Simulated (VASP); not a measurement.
Set up this calculation in VASP 6.6.1, as the native input.

| Quantity | Value |
| --- | --- |
| Task | single point |
| Functional | LDA |
| Potentials or basis | VASP PAW LDA potentials, release 64 (Fe_sv, B) |
| Cutoff | 690 eV |
| k mesh | 4 × 4 × 6 |
| Occupations | gaussian, width 0.1 eV |
| Spin | no spin polarisation |
| Dipole correction | no |
| Further INCAR settings | ALGO = Normal; EDIFF = 1e-06; NBANDS = 39 |

The structure of FeB4 lies in POSCAR:

```
FeB4
1.0
    4.5786000000      0.0000000000      0.0000000000
    0.0000000000      5.2981000000      0.0000000000
    0.0000000000      0.0000000000      2.9991000000
Fe B
2 8
Direct
    0.0000000000      0.0000000000      0.0000000000
    0.5000000000      0.5000000000      0.5000000000
    0.2487000000      0.3123000000      0.0000000000
    0.7513000000      0.6877000000      0.0000000000
    0.7487000000      0.1877000000      0.5000000000
    0.2513000000      0.8123000000      0.5000000000
    0.3411000000      0.1263000000      0.5000000000
    0.6589000000      0.8737000000      0.5000000000
    0.8411000000      0.3737000000      0.0000000000
    0.1589000000      0.6263000000      0.0000000000
```

These files were run (other wordings do the same):

INCAR

```
ALGO = Normal
EDIFF = 1E-6
ENCUT = 690
GGA = CA
GGA_COMPAT = False
ISIF = 2
ISMEAR = 0
LASPH = True
LCHARG = True
LELF = True
LREAL = False
LVHAR = True
LWAVE = False
NBANDS = 39
NELM = 120
PREC = Accurate
SIGMA = 0.1
```

KPOINTS

```
k-points
0
Gamma
  4 4 6
```

Potentials or basis: VASP PAW LDA potentials, release 64 (Fe_sv, B).

The run is started by

```console
$ cat potpaw_LDA.64/Fe_sv/POTCAR potpaw_LDA.64/B/POTCAR > POTCAR
$ mpirun -np 1 vasp_std > vasp.out
```

It gave:

- Pressure: -16.1 GPa
- Largest force: 0.073 eV/Å
- Band gap on the k mesh: zero (bands 28 and 29 overlap by 0.86 eV)

Caveat: the stress differs along the axes, from -18 to -13 GPa; the run has no spin polarisation.

Run time: 3.5 min on 1 thread of AMD EPYC 7R13 Processor (Zen 3), on a shared host, peak memory 0.22 GiB.
